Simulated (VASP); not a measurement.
Al2CoS4, 14 atoms in the cell. The typed cell holds 14 atoms: a = 7.191 Å, b = 6.888 Å, c = 6.839 Å, α = 61.19°, β = 61.51°, γ = 58.40°. 

| Quantity | Value |
| --- | --- |
| Program | VASP 6.6.1 |
| Task | single point |
| Functional | PBEsol |
| Potentials or basis | VASP PAW PBE potentials, release 64 (Al, Co, S) |
| Cutoff | 600 eV |
| k mesh | 3 × 3 × 3, shifted |
| Occupations | fermi-dirac, width 0.0161 eV |
| Spin | no spin polarisation |
| Dipole correction | no |
| Further INCAR settings | ALGO = Normal; EDIFF = 1e-06; NBANDS = 52 |

Potentials or basis: VASP PAW PBE potentials, release 64 (Al, Co, S).

Command:

```console
$ cat potpaw_PBE.64/Al/POTCAR potpaw_PBE.64/Co/POTCAR potpaw_PBE.64/S/POTCAR > POTCAR
$ mpirun -np 1 vasp_std > vasp.out
```

Hardware: 1 thread of Intel(R) Xeon(R) Processor (Emerald Rapids), on a shared host.

Task: How long does it take, and how much memory?

Result: Run time: 7.6 min on 1 thread of Intel(R) Xeon(R) Processor (Emerald Rapids) (shared host), peak memory 0.55 GiB. Counts: scf iterations 22, k points 14.
